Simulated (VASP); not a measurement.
Input of a VASP 6.6.1 run:

Contents of INCAR:

```
SYSTEM = Fe
  PREC = Accurate
  ENCUT = 600
  EDIFF = 1E-7
  ISMEAR = 0
  SIGMA = 0.1
  LREAL = .FALSE.
  LASPH = .TRUE.
  NELM = 120
  ALGO = Normal
  ISIF = 3
  LWAVE = .FALSE.
  LCHARG = .FALSE.
  GGA = PS
  IBRION = 2
  NSW = 90
  EDIFFG = -0.04
  GGA_COMPAT = .FALSE.
  NELMIN = 4
```

The input KPOINTS:

```
regular mesh
0
G
  6 6 6
  0 0 0
```

File POSCAR:

```
Fe
1.0
    0.0000000000      2.3755431895      2.3755431895
    2.3755431895      0.0000000000      2.3755431895
    2.3755431895      2.3755431895      0.0000000000
Fe
2
Direct
    0.5000000000      0.5000000000      0.5000000000
    0.7500000000      0.7500000000      0.7500000000
```

Potentials or basis: VASP PAW PBE potentials, release 64 (Fe).

The run is started by

```bash
$ cat potpaw_PBE.64/Fe/POTCAR > POTCAR
$ mpirun -np 1 vasp_std > vasp.out
```

(1) What does it give for the space group after relaxing (to 0.05 Å)?

(2) Estimate the band gap on the k mesh.

Results:

(1) Fd-3m (No. 227).

(2) zero (band 8 reaches 4.18 eV, above the bottom of band 9 at 3.45 eV).

Caveat: the k points lie up to 0.38 Å⁻¹ apart in the final cell; the run has no spin polarisation.

The PBEsol cell relaxation behind this (2 atoms in its input) needed 21 s of wall time on one MPI rank of Intel Xeon Platinum 8488C (Sapphire Rapids). The host was shared with other jobs.
